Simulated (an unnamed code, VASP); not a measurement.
## One calculation of LaPd2, two programs

```
CELL_PARAMETERS angstrom
-2.00387 2.00387 4.47173
2.00387 -2.00387 4.47173
2.00387 2.00387 -4.47173
ATOMIC_POSITIONS crystal
La 0.99966 0.99630 0.98735
Pd 0.24607 0.74176 0.49733
Pd 0.75638 0.25333 0.50796
```

Change from the starting cell: atoms moved at random, drawn with an rms of 0.05 Å.

Alike in both runs: task single point; functional PBE; k mesh 9 × 9 × 9; occupations fermi-dirac, width 0.05 eV; no spin polarisation.

|  | VASP | unnamed code |
| --- | --- | --- |
| version | VASP 6.6.1 | unnamed code |
| potentials or method | VASP PAW PBE potentials, release 64 (La, Pd) | unnamed-code PAW |
| plane-wave cutoff (eV) | 520 | 420 |
| valence electrons in the cell | 31 | 47 |

```tsv
	VASP	unnamed code	unnamed code less VASP
gap on the k mesh at the Fermi level (eV)	none	none	-
pressure (GPa)	-0.4	-0.4	+0.05
traceless stress, the component that is largest in VASP (GPa)	-0.16	-0.16	+0.003
rms of the force components (eV/Å)	0.109	0.107	-0.0017
```

Atom by atom the forces differ by 0.003 eV/Å (rms over components). A gap of «none» marks a metal or a gap that the smearing closes. VASP's potentials hold 31 valence electrons a cell and the unnamed code's 47, so a difference there can come from the potentials and not from the codes.

Spin-orbit coupling is off throughout.

Run times:

|  | VASP | unnamed code |
| --- | --- | --- |
| wall time | not given | 61 s |
| run on | 1 core | 2 threads |
| processor | Intel Xeon 6975P-C (Granite Rapids) | Arm Neoverse V1 |
| launch command | `mpirun -np 1 vasp_std > vasp.out` | `dft run input.yaml --threads 2 --pin off --max-ram 5120MiB --backend cpu --events-out ev --progress --plain --runs-dir out` |

Each time is that of a single run on a shared host, so it is rough. A time includes anything else that the run computed. The unnamed code was a development build. These times show the scale of the cost.
